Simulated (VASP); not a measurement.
# Sc in VASP: notebook

Sc is run at these levels: LDA; tasks: single point.

All numbers are computed with VASP 6.6.1; they aren't measurements. Logs are shortened: lines on timing, memory, paths and dates and some standing lists are left out, and cuts for length are marked.

### 1 The cell of the first run

It takes space group P6_3/mmc (No. 194, hexagonal). The conventional cell has a = 3.309 Å, b = 3.309 Å, c = 5.273 Å, α = 90.00°, β = 90.00°, γ = 120.00°. Within 4.3 Å of Sc (site symmetry -6m2) lie 12 Sc at 3.26 to 3.31 Å.

### 2 Single point, LDA

Input file INCAR:

```
SYSTEM = Sc
PREC     = Accurate       ! precision mode
ENCUT    = 520            ! plane-wave cutoff, eV
EDIFF    = 1E-7           ! SCF threshold, eV
ISMEAR   = -1             ! smearing method
SIGMA    = 0.05           ! smearing width, eV
LREAL    = .False.        ! projectors in reciprocal space
LASPH    = .True.         ! aspherical terms in the spheres
NELM     = 80             ! most SCF steps
ALGO     = Normal         ! electronic algorithm
ISIF     = 2              ! what is computed and relaxed
LWAVE    = .False.        ! write WAVECAR
LCHARG   = .True.         ! write CHGCAR
GGA      = CA             ! functional
LELF     = .True.         ! ELF
LVHAR    = .True.       
NBANDS   = 18             ! bands
```

Input file KPOINTS:

```
Automatic mesh
0
Gamma
  8 8 4
  0 0 0
```

Input file POSCAR:

```
Sc
1.0
    3.3090000000      0.0000000000      0.0000000000
   -1.6545000000      2.8656780611      0.0000000000
    0.0000000000      0.0000000000      5.2733000000
Sc
2
Direct
    0.3333333262      0.6666666525      0.2500000000
    0.6666666631      0.3333333262      0.7500000000
```

Potentials or basis: VASP PAW LDA potentials, release 64 (Sc_sv).

On the command line:

```sh
cat potpaw_LDA.64/Sc_sv/POTCAR > POTCAR
mpirun -np 1 vasp_std > vasp.out
```

OUTCAR:

```text
SYSTEM = Sc
   PREC = Accurate
   ENCUT = 520
   EDIFF = 1E-7
   ISMEAR = -1
   LREAL = .False.
   LASPH = .True.
   NELM = 80
   ISIF = 2
   GGA = CA

 ion  position               nearest neighbor table
   1  0.333  0.667  0.250-   2 3.26   2 3.26   2 3.26   2 3.26   2 3.26   2 3.26
   2  0.667  0.333  0.750-   1 3.26   1 3.26   1 3.26   1 3.26   1 3.26   1 3.26

  LATTYP: Found a hexagonal cell.
 ALAT       =     3.3090000000
 C/A-ratio  =     1.5936234512

  Lattice vectors:

 A1 = (   3.3090000000,   0.0000000000,   0.0000000000)
 A2 = (  -1.6545000000,   2.8656780611,   0.0000000000)
 A3 = (   0.0000000000,   0.0000000000,   5.2733000000)

Analysis of symmetry for initial positions (statically):
=====================================================================
 Subroutine PRICEL returns:
 Original cell was already a primitive cell.

 Routine SETGRP: Setting up the symmetry group for a
 hexagonal supercell.

 Subroutine GETGRP returns: Found 24 space group operations
 (whereof 12 operations were pure point group operations)
 out of a pool of 24 trial point group operations.

The static configuration has the point symmetry D_3d.
 The point group associated with its full space group is D_6h.

Analysis of symmetry for dynamics (positions and initial velocities):
=====================================================================
 Subroutine PRICEL returns:
 Original cell was already a primitive cell.

 Routine SETGRP: Setting up the symmetry group for a
 hexagonal supercell.

 Subroutine GETGRP returns: Found 24 space group operations
 (whereof 12 operations were pure point group operations)
 out of a pool of 24 trial point group operations.

The dynamic configuration has the point symmetry D_3d.
 The point group associated with its full space group is D_6h.

 Subroutine INISYM returns: Found 24 space group operations
 (whereof 12 operations are pure point group operations),
 and found     1 'primitive' translations

----------------------------------------------------------------------------------------

                                     Primitive cell

  volume of cell :      50.0042

  direct lattice vectors                    reciprocal lattice vectors
     3.309000000  0.000000000  0.000000000     0.302206105  0.174478776  0.000000000
    -1.654500000  2.865678061  0.000000000     0.000000000  0.348957552  0.000000000
     0.000000000  0.000000000  5.273300000     0.000000000  0.000000000  0.189634574

  length of vectors
     3.309000000  3.309000000  5.273300000     0.348957552  0.348957552  0.189634574

  position of ions in fractional coordinates (direct lattice)
     0.333333326  0.666666652  0.250000000
     0.666666663  0.333333326  0.750000000

  ion indices of the primitive-cell ions
   primitive index   ion index
                 1           1
                 2           2

----------------------------------------------------------------------------------------

 KPOINTS: Automatic mesh

Automatic generation of k-mesh.
 Grid dimensions read from file:
 generate k-points for:    8    8    4

 Generating k-lattice:

  Cartesian coordinates                     Fractional coordinates (reciprocal lattice)
     0.037775763  0.021809847  0.000000000     0.125000000  0.000000000  0.000000000
     0.000000000  0.043619694  0.000000000     0.000000000  0.125000000  0.000000000
     0.000000000  0.000000000  0.047408644     0.000000000  0.000000000  0.250000000

  Length of vectors
     0.043619694  0.043619694  0.047408644

  Shift w.r.t. Gamma in fractional coordinates (k-lattice)
     0.000000000  0.000000000  0.000000000

 Subroutine IBZKPT returns following result:
 ===========================================

 Found     30 irreducible k-points:

 Following reciprocal coordinates:
            Coordinates               Weight
  0.000000  0.000000  0.000000      1.000000
  0.125000  0.000000  0.000000      6.000000
  0.250000  0.000000  0.000000      6.000000
  0.375000 -0.000000  0.000000      6.000000
  0.500000  0.000000  0.000000      3.000000
  0.125000  0.125000  0.000000      6.000000
[... 16 lines left out ...]
  0.250000  0.000000  0.500000      6.000000
  0.375000 -0.000000  0.500000      6.000000
 [... further k-points ...]
   k-points           NKPTS =     30   k-points in BZ     NKDIM =     30   number of bands    NBANDS=     18
   number of dos      NEDOS =    301   number of ions     NIONS =      2
   total plane-waves  NPLWV =  31360
   dimension x,y,z NGX =    28 NGY =   28 NGZ =   40
   dimension x,y,z NGXF=    56 NGYF=   56 NGZF=   80
   ions per type =               2
   NGX,Y,Z   is equivalent  to a cutoff of  14.07, 14.07, 12.61 a.u.
   NGXF,Y,Z  is equivalent  to a cutoff of  28.13, 28.13, 25.22 a.u.
 SYSTEM =  Sc
   PREC   = accura    normal or accurate (medium, high low for compatibility)
   ISTART =      0    job   : 0-new  1-cont  2-samecut
   ICHARG =      2    charge: 1-file 2-atom 10-const
   ISPIN  =      1    spin polarized calculation?
   LNONCOLLINEAR =      F non collinear calculations
   LSORBIT =      F    spin-orbit coupling
   LASPH  =      T    aspherical Exc in radial PAW
   ENCUT  =  520.0 eV  38.22 Ry    6.18 a.u.   6.15  6.15  9.80*2*pi/ulx,y,z
   NELM   =     80;   NELMIN=  2; NELMDL= -5     # of ELM steps
   EDIFF  = 0.1E-06   stopping-criterion for ELM
   LREAL  =      F    real-space projection
   EDIFFG = 0.1E-05   stopping-criterion for IOM
   NSW    =      0    number of steps for IOM
   IBRION =     -1    ionic relax: 0-MD 1-quasi-New 2-CG
   NFREE  =      0    steps in history (QN), initial steepest desc. (CG)
   ISIF   =      2    stress and relaxation
   ISYM   =      2    0-nonsym 1-usesym 2-fastsym
   POTIM  = 0.5000    time-step for ionic-motion
   TEBEG  =    0.0;   TEEND  =   0.0 temperature during run
   PSTRESS=    0.0 pullay stress
   NELECT =      22.0000    total number of electrons
   NUPDOWN=      -1.0000    fix difference up-down
   EMIN   =  10.00;   EMAX   =-10.00  energy-range for DOS
   EFERMI =   0.00;   METHOD = LEGACY
   ISMEAR =    -1;   SIGMA  =   0.05  broadening in eV -4-tet -1-fermi 0-gaus
   EFERMI_NEDOS =   21; number of points for ismear=-14 and -15
   IALGO  =     38    algorithm
   IMIX   =      4    mixing-type and parameters
     AMIX     =   0.40;   BMIX     =  1.00
     AMIX_MAG =   1.60;   BMIX_MAG =  1.00
  volume/ion in A,a.u.               =      25.00       168.72
  Fermi-wavevector in a.u.,A,eV,Ry     =   1.245127  2.352948 21.093660  1.550340
  Thomas-Fermi vector in A             =   2.379363
   LORBIT       =      0    0 simple, 1 ext, 2 COOP (PROOUT), +10 PAW based schemes
   GGA     = CA    functional components
   LHFCALC =     F    Hartree Fock is set to
   AEXX    =    0.0000 exact exchange contribution
   IVDW    =     0    specifies the selected vdW correction
   LEPSILON=     F    determine dielectric tensor
   LRPA    =     F    only Hartree local field effects (RPA)
 non-spin polarized calculation
  energy-cutoff  :      520.00
  volume of cell :       50.00
 maximum number of plane-waves:      1387
 NGX is ok and might be reduce to    28

 number of electron      22.0000000 magnetization

 Free energy of the ion-electron system (eV)
  ---------------------------------------------------
  ext. energy  EPLUGINS =         0.00000000
  ---------------------------------------------------
  free energy    TOTEN  =       -13.37905836 eV

  energy without entropy =      -13.34864978  energy(sigma->0) =      -13.36385407

 E-fermi :   3.3857     XC(G=0): -10.0850

 val. band max:        3.3697946411   @ k =   0.1250   0.1250   0.2500
 cond. band min:       3.4142531266   @ k =   0.2500   0.1250   0.0000
 fundamental gap:      0.0444584855
 Fermi energy:         3.3856990528

 k-point     1 :       0.0000    0.0000    0.0000
  band No.  band energies     occupation
      1     -45.4739      2.00000
      2     -45.4088      2.00000
      3     -24.6225      2.00000
      4     -24.2975      2.00000
      5     -24.2975      2.00000
      6     -24.2389      2.00000
[... 10 lines left out ...]
     17       5.6788      0.00000
     18       5.6788      0.00000

 k-point     2 :       0.1250    0.0000    0.0000
  band No.  band energies     occupation
      1     -45.4665      2.00000
      2     -45.4058      2.00000
      3     -24.6029      2.00000
      4     -24.3375      2.00000
      5     -24.3106      2.00000
      6     -24.2804      2.00000
[... 10 lines left out ...]
     17       5.4916      0.00000
     18       5.5337      0.00000

 k-point     3 :       0.2500    0.0000    0.0000
  band No.  band energies     occupation
      1     -45.4479      2.00000
      2     -45.3995      2.00000
      3     -24.5505      2.00000
      4     -24.4354      2.00000
      5     -24.3773      2.00000
      6     -24.3409      2.00000
[... 10 lines left out ...]
     17       5.8905      0.00000
     18       6.1167      0.00000

 k-point     4 :       0.3750   -0.0000    0.0000
  band No.  band energies     occupation
      1     -45.4270      2.00000
      2     -45.3953      2.00000
      3     -24.5345      2.00000
      4     -24.4840      2.00000
      5     -24.4698      2.00000
      6     -24.3699      2.00000
[... 375 lines left out ...]
      4     -24.4320      2.00000
      5     -24.2915      2.00000
      6     -24.2915      2.00000
[... 10 lines left out ...]
     17       6.5880      0.00000
     18       6.6171      0.00000

 k-point    23 :       0.2500    0.0000    0.5000
  band No.  band energies     occupation
      1     -45.4237      2.00000
      2     -45.4237      2.00000
      3     -24.4867      2.00000
      4     -24.4867      2.00000
      5     -24.3189      2.00000
      6     -24.3189      2.00000
[... 10 lines left out ...]
     17       6.6079      0.00000
     18       6.7597      0.00000

 k-point    24 :       0.3750   -0.0000    0.5000
  band No.  band energies     occupation
      1     -45.4111      2.00000
      2     -45.4111      2.00000
      3     -24.5653      2.00000
      4     -24.5653      2.00000
      5     -24.3233      2.00000
      6     -24.3233      2.00000
[... 10 lines left out ...]
     17       6.9193      0.00000
     18       7.0867      0.00000

 [... further k-points ...]

------------------------ aborting loop because EDIFF is reached ----------------------------------------

  FORCE on cell =-STRESS in cart. coord.  units (eV):
  Direction    XX          YY          ZZ          XY          YZ          ZX
  --------------------------------------------------------------------------------------
  -------------------------------------------------------------------------------------
  Total       -1.4585136     -1.4585136     -2.0699015      0.0000000     -0.0000000     -0.0000000
  in kB      -46.7320051    -46.7320051    -66.3213898      0.0000000     -0.0000000     -0.0000000
  external PRESSURE =     -53.2618000 kB  Pullay stress =       0.0000000 kB

 VOLUME and BASIS-vectors are now :
 -----------------------------------------------------------------------------
  energy-cutoff  :      520.00
  volume of cell :       50.00
      direct lattice vectors                 reciprocal lattice vectors
     3.309000000  0.000000000  0.000000000     0.302206105  0.174478776  0.000000000
    -1.654500000  2.865678061  0.000000000     0.000000000  0.348957552  0.000000000
     0.000000000  0.000000000  5.273300000     0.000000000  0.000000000  0.189634574

 POSITION                                       TOTAL-FORCE (eV/Angst)
 -----------------------------------------------------------------------------------
     -0.00000      1.91045      1.31832        -0.000000      0.000000     -0.000000
      1.65450      0.95523      3.95498         0.000000     -0.000000      0.000000
 -----------------------------------------------------------------------------------
    total drift:                                0.000000      0.000068      0.000000

  FREE ENERGIE OF THE ION-ELECTRON SYSTEM (eV)
  ---------------------------------------------------
  free  energy   TOTEN  =       -13.3790583566 eV

  energy  without entropy=      -13.3486497838  energy(sigma->0) =      -13.36385407
```

It took 28 s on 1 thread of Intel Xeon (Emerald Rapids), shared host; peak memory 0.16 GiB.

Results:

* Free energy: -13.3791 eV
* Pressure: -5.3 GPa
* Band gap on the k mesh: zero (bands 11 and 12 overlap by 1.31 eV)

Stress tensor (GPa, compression positive):
```
-4.67  0.00  0.00
 0.00 -4.67  0.00
 0.00  0.00 -6.63
```

Caveat: the cell stands under tension.

### 3 Single point, LDA

Input file INCAR:

```
ALGO = Normal
EDIFF = 1E-7
ENCUT = 520
ISIF = 2
ISMEAR = -1
LASPH = T
LCHARG = F
LREAL = F
LWAVE = F
NBANDS = 18
NELM = 100
PREC = Accurate
SIGMA = 0.05
```

Input file KPOINTS:

```
k-points
0
Gamma
  8 8 4
```

Input file POSCAR:

```
Sc
1.0
    3.3090000000      0.0000000000      0.0000000000
   -1.6545000000      2.8656780611      0.0000000000
    0.0000000000      0.0000000000      5.2733000000
Sc
2
Direct
    0.1609869694      0.5798760240      0.2500000000
    0.8390130146      0.9201239441      0.7500000000
```

Potentials or basis: VASP PAW LDA potentials, release 64 (Sc_sv).

On the command line:

```sh
cat potpaw_LDA.64/Sc_sv/POTCAR > POTCAR
mpirun -np 1 vasp_std > vasp.out
```

Wall time 2.2 min (1 thread of Intel Xeon (Emerald Rapids), shared host); peak memory 0.21 GiB.

The run converged. Its results:

| Quantity | Value |
| --- | --- |
| Free energy | -13.3782 eV |
| Pressure | -5.3 GPa |
| Largest force | 0.049 eV/Å |
| Band gap on the k mesh | zero (bands 11 and 12 overlap by 1.32 eV) |

Forces on the atoms (eV/Å):
```
Sc   0.039  0.030  0.000
Sc  -0.039 -0.030  0.000
```

Stress tensor (GPa, compression positive):
```
-4.77 -0.13  0.00
-0.13 -4.58  0.00
 0.00  0.00 -6.62
```

Levels at points of the mesh, in eV from the Fermi level:
| k point | band 8 | band 9 | band 10 | band 11 | band 12 | band 13 | band 14 | band 15 |
| --- | --- | --- | --- | --- | --- | --- | --- | --- |
| (0.00, 0.00, 0.00) | -27.60 | -5.06 | -1.68 | 0.51 | 1.51 | 1.54 | 1.64 | 1.92 |
| (0.50, 0.00, 0.00) | -27.67 | -1.60 | -1.03 | -0.73 | -0.26 | 1.25 | 1.33 | 1.73 |
| (0.00, 0.50, 0.00) | -27.67 | -1.57 | -1.04 | -0.68 | -0.26 | 1.13 | 1.35 | 1.69 |
| (0.50, 0.50, 0.00) | -27.67 | -1.57 | -1.04 | -0.68 | -0.26 | 1.15 | 1.35 | 1.69 |
| (0.00, 0.00, 0.50) | -27.65 | -3.58 | -3.58 | 0.85 | 0.85 | 1.46 | 1.46 | 1.47 |
| (0.50, 0.00, 0.50) | -27.71 | -1.46 | -1.46 | 0.01 | 0.01 | 1.28 | 1.28 | 2.32 |
| (0.00, 0.50, 0.50) | -27.70 | -1.48 | -1.48 | 0.05 | 0.05 | 1.24 | 1.24 | 2.33 |
| (0.50, 0.50, 0.50) | -27.70 | -1.47 | -1.47 | 0.05 | 0.05 | 1.25 | 1.25 | 2.33 |

Caveat: the cell stands under tension.

The gap in the log of VASP goes by the Fermi energy; the results here count the filled bands.